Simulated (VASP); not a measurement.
Input of a VASP 6.6.1 run:

File INCAR:

```
SYSTEM = RbCd
PREC = Accurate
ENCUT = 600
EDIFF = 1E-6
ISMEAR = 0
SIGMA = 0.1
LREAL = .FALSE.
LASPH = .TRUE.
NELM = 100
ALGO = Fast
ISIF = 3
LWAVE = .FALSE.
LCHARG = .FALSE.
GGA = PE
IBRION = 2
NSW = 100
EDIFFG = -0.01
```

KPOINTS

```
Automatic mesh
0
G
  12 12 12
  0 0 0
```

POSCAR

```
RbCd
1.0
    4.4516125341      0.0000000000      0.0000000000
    0.0000000000      4.4516125341      0.0000000000
    0.0000000000      0.0000000000      4.4516125341
Rb Cd
1 1
Direct
    0.5000000000      0.5000000000      0.5000000000
    0.0000000000      0.0000000000      0.0000000000
```

Potentials or basis: VASP PAW PBE potentials, release 64 (Rb_sv, Cd).

Command:

```sh
$ cat potpaw_PBE.64/Rb_sv/POTCAR potpaw_PBE.64/Cd/POTCAR > POTCAR
$ mpirun -np 1 vasp_std > vasp.out
```

Question: Estimate the relaxed cell.

Answer: a = 4.546 Å, b = 4.546 Å, c = 4.546 Å, α = 90.00°, β = 90.00°, γ = 90.00°.

Question: What does it give for the band gap on the k mesh?

Answer: Zero (an odd number of electrons rules out a gap without spin polarisation).

Question: What does it give for the space group after relaxing (to 0.1 Å)?

Answer: Pm-3m (No. 221).

The path:
| step | energy change (eV) | largest force (eV/Å) | pressure (GPa) | volume (Å³) |
| --- | --- | --- | --- | --- |
| 1 | 0.0000 | 0.0000 | 0.57 | 88.22 |
| 2 | -0.0058 | 0.0000 | 0.36 | 90.24 |
| 3 | -0.0103 | 0.0000 | 0.03 | 93.96 |

Time and hardware: the PBE cell relaxation behind this (2 atoms in its input) took 4.1 min of wall time on one MPI rank of Intel Xeon Platinum 8375C (Ice Lake). The host was shared with other jobs.
